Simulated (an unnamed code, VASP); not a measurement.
# Two plane-wave programs on MnAl5

```
Mn Al
1.0
     5.08965    0.00000    0.00000
    -2.54482    4.40777    0.00000
     0.00000    0.00000    4.25848
Mn Al
1 5
Direct
  0.00000 0.00000 0.00000
  0.33333 0.66667 0.00000
  0.66667 0.33333 0.00000
  0.50000 0.00000 0.50000
  0.50000 0.50000 0.50000
  0.00000 0.50000 0.50000
```

Change from the starting cell: species swapped into the SmFe5 type (P6/mmm, No. 191).

Alike in both runs: task single point; functional PBE; k mesh 6 × 6 × 4; occupations gaussian, width 0.1 eV; collinear spin.

|  | VASP | unnamed code |
| --- | --- | --- |
| version | VASP 6.6.1 | unnamed code |
| potentials or method | VASP PAW PBE potentials, release 64 (Mn_pv, Al) | scalar-relativistic, plane waves, PAW |
| plane-wave cutoff (eV) | 520 | 420 |
| valence electrons in the cell | 28 | 30 |

```tsv
	VASP	unnamed code	unnamed code less VASP
gap on the k mesh at the Fermi level (eV)	none	none	-
pressure (GPa)	10.8	10.8	+0.03
traceless stress, the component that is largest in VASP (GPa)	3.35	3.37	+0.019
net moment per atom (μB)	0.59	0.58	-0.001
size of the moment on the site where the two differ most (μB)	3.67	3.74	+0.077
```

Site moments also hang on the region over which each program counts them. A gap of «none» marks a metal or a gap that the smearing closes. The functional is the same, so the differences come from potentials, cutoffs and numerics. VASP's potentials hold 28 valence electrons a cell and the unnamed code's 30, so a difference there can come from the potentials and not from the codes.

The k mesh is coarse, so the values compare programs but aren't converged.

Run times:

- unnamed code: 7.4 s of wall time on 1 thread of an Intel Xeon at 2.7 GHz, started by `dft run input.yaml --threads 1 --pin off --max-ram 2560MiB --backend cpu --events-out ev --progress --plain --runs-dir out`.

Each time is that of a single run on a host shared with other jobs, which can slow it. A time includes anything else that the run computed. The unnamed code was a development build.
